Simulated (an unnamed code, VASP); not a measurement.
**In2Au: VASP beside the unnamed code**

The input POSCAR:

```
In2Au
1.0
    0.0000000000      3.2863000400      3.2863000400
    3.2863000400      0.0000000000      3.2863000400
    3.2863000400      3.2863000400      0.0000000000
In Au
2 1
Direct
    0.2500000000      0.2500000000      0.2500000000
    0.7500000000      0.7500000000      0.7500000000
    0.0000000000      0.0000000000      0.0000000000
```

The input INCAR.step1:

```
SYSTEM = In2Au
PREC = Accurate
ENCUT = 550
ISMEAR = -1
SIGMA = 0.1
LREAL = .False.
LASPH = .True.
NELM = 200
LNONCOLLINEAR = .True.
MAGMOM = 0 0 0 0 0 0 0 0 0
LSORBIT = .True.
GGA_COMPAT = .False.
LMAXMIX = 4
NBANDS = 50
GGA = PE
ALGO = Normal
EDIFF = 1E-5
LWAVE = .True.
LCHARG = .False.
```

The input INCAR.step2:

```
SYSTEM = In2Au
PREC = Accurate
ENCUT = 550
EDIFF = 1E-6
ISMEAR = -1
SIGMA = 0.1
LREAL = .False.
LASPH = .True.
NELM = 200
ALGO = Normal
ISIF = 2
LWAVE = .False.
LCHARG = .True.
LNONCOLLINEAR = .True.
MAGMOM = 0 0 0 0 0 0 0 0 0
LORBIT = 11
LSORBIT = .True.
GGA_COMPAT = .False.
LORBMOM = .True.
LMAXMIX = 4
METAGGA = R2SCAN
LMIXTAU = .True.
LVHAR = .True.
NBANDS = 50
ISTART = 1
```

File KPOINTS:

```
regular mesh
0
Gamma
  7 7 7
  0 0 0
```

Input for the unnamed code:

```yaml
crystal:
  lattice:
    - [0.0, 3.28630004, 3.28630004]
    - [3.28630004, 0.0, 3.28630004]
    - [3.28630004, 3.28630004, 0.0]
  atoms:
    - { symbol: In, position: [0.25, 0.25, 0.25] }
    - { symbol: In, position: [0.75, 0.75, 0.75] }
    - { symbol: Au, position: [0.0, 0.0, 0.0] }
  symmetry: { tolerance: 0.0003 }
hamiltonian:
  xc: r2scan
  pseudopotentials: { kind: paw_fr, paw: { folder: soft_1 } }
basis:
  ecutwfc: 500
magnetization:
  noncollinear: true
  spin_orbit: true
scf:
  occupations: { method: fermi_dirac, width: 0.1 }
kpoints:
  mp_grid: { grid: [7, 7, 7], shift: [0, 0, 0] }
  band_path:
    path:
      - [0.0, 0.0, 0.0]
      - [0.5, 0.0, 0.5]
      - [0.625, 0.25, 0.625]
      - [0.375, 0.375, 0.75]
      - [0.0, 0.0, 0.0]
      - [0.5, 0.5, 0.5]
      - [0.5, 0.25, 0.75]
      - [0.5, 0.0, 0.5]
    npoints: 10
output:
  forces: true
  stress: true
  eigenvalues: true
  bader: true
  populations: true
  elf: true
  write_potential: true
  write_density: true
  volumetric_format: npy
  dos:
    e_range: [-12, 8]
    de: 0.05
    projected: { site_lists: { Au: [Au], In: [In] } }
    method: { smearing: { sigma: 0.1, scheme: gaussian } }
```

Alike in both runs: task single point; functional r2SCAN; k mesh 7 × 7 × 7; occupations fermi-dirac, width 0.1 eV; non-collinear spin, spin-orbit coupling.

|  | VASP | unnamed code |
| --- | --- | --- |
| version | VASP 6.6.1 | unnamed code |
| potentials or method | VASP PAW PBE potentials, release 64 (In_d, Au) | PAW plane waves |
| plane-wave cutoff (eV) | 550 | 500 |
| valence electrons in the cell | 37 | 45 |

The unnamed code gave:

```
pressure (GPa) : -0.4
```

Q: What did VASP give for the same quantities?

A: Pressure (GPa): -0.1.

VASP's potentials were made for PBE, not for r2SCAN. With one functional, cell and mesh, what is left measures potentials, basis and numerics. VASP's potentials hold 37 valence electrons a cell and the unnamed code's 45, so a difference there can come from the potentials and not from the codes.

How long it took:

|  | VASP | unnamed code |
| --- | --- | --- |
| wall time | not given | 40 s |
| run on | 1 core | 2 threads |
| processor | virtual AMD Turin | Intel Xeon Platinum 8488C (Sapphire Rapids) |
| launch command | `mpirun -np 1 vasp_ncl > vasp.out` | `dft run input.yaml --threads 2 --pin off --max-ram 5632MiB --backend cpu --events-out ev --progress --plain --runs-dir out` |

Each run was timed once on a shared host, so it is rough. A time includes anything else that the run computed. The unnamed code was a development build. These times show the scale of the cost.
